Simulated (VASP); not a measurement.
A run of VASP 6.6.1 is set up as follows.

File INCAR:

```
PREC = Accurate
ENCUT = 520
EDIFF = 1E-6
ISMEAR = -5
SIGMA = 0.1
LREAL = F
LASPH = T
NELM = 60
ALGO = Normal
ISIF = 2
LWAVE = F
LCHARG = T
GGA = PE
LELF = T
LVHAR = T
NBANDS = 11
```

The input KPOINTS:

```
Automatic mesh
0
Gamma
  14 14 14
```

Contents of POSCAR:

```
Ni
1.0
    0.0000000000      1.7716500000      1.7716500000
    1.7716500000      0.0000000000      1.7716500000
    1.7716500000      1.7716500000      0.0000000000
Ni
1
Direct
    0.0000000000      0.0000000000      0.0000000000
```

Potentials or basis: VASP PAW PBE potentials, release 64 (Ni).

Command:

```console
$ cat potpaw_PBE.64/Ni/POTCAR > POTCAR
$ mpirun -np 1 vasp_std > vasp.out
```

(1) What does it give for the pressure?

(2) Predict the band gap on the k mesh.

## Answers

(1) -5.3 GPa.

(2) zero (band 5 reaches 9.04 eV, above the bottom of band 6 at 8.10 eV).

Caveat: the run has no spin polarisation; tetrahedron occupations give inexact forces and stress in metals.

Time and hardware: the PBE single point behind this took 14 s of wall time on one MPI rank of Intel Xeon Platinum 8259CL (Skylake/Cascade Lake). The host was shared, so the time is rough.
